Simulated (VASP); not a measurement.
LiH: single point with PBE

LiH:

```
CELL_PARAMETERS angstrom
1.37348 0.79298 9.34164
-1.37348 0.79298 9.34164
0.00000 -1.58596 9.34164
ATOMIC_POSITIONS crystal
Li 0.00000 0.00000 0.00000
Li 0.50000 0.50000 0.50000
Li 0.91434 0.91434 0.91434
Li 0.08566 0.08566 0.08566
H 0.79280 0.79280 0.79280
H 0.20720 0.20720 0.20720
H 0.62387 0.62387 0.62387
H 0.37613 0.37613 0.37613
```

| Item | Value |
| --- | --- |
| Program | VASP 6.6.1 |
| Task | single point |
| Functional | PBE |
| Potentials or basis | VASP PAW PBE potentials, release 64 (Li_sv, H) |
| Cutoff | 520 eV |
| k mesh | 12 × 12 × 12 |
| Occupations | gaussian, width 0.02 eV |
| Spin | no spin polarisation |

```json
{
  "Largest force": "0.004 eV/Å",
  "Band gap on the k mesh": "3.63 eV (least direct gap 3.70 eV)"
}
```

Forces in eV/Å, atoms in the order of the input:
```
Li   0.000  0.000  0.000
Li   0.000  0.000  0.000
Li   0.000  0.000 -0.004
Li   0.000  0.000  0.004
H    0.000  0.000  0.000
H    0.000  0.000  0.000
H    0.000  0.000  0.000
H    0.000  0.000  0.000
```

Levels at points of the mesh, in eV from the valence-band top:
```
           k point  band 5  band 6  band 7  band 8  band 9  band 10  band 11  band 12
(0.00, 0.00, 0.00)   -5.59   -4.58   -4.57   -3.03    4.85     9.31     9.34    14.69
(0.50, 0.00, 0.00)   -2.51   -2.34   -0.60   -0.60    3.63     4.59     5.32     5.83
(0.50, 0.50, 0.00)   -2.71   -1.66   -1.63    0.00    3.70     4.68     5.01     5.46
(0.50, 0.50, 0.50)   -5.42   -5.22   -3.59   -3.58    6.06     6.24    13.50    13.53
```

Run time: 37 min on 1 thread of Oxide Virtual Turin-like Processor, on a shared host, peak memory 0.67 GiB.

 A k mesh can miss the band edges.
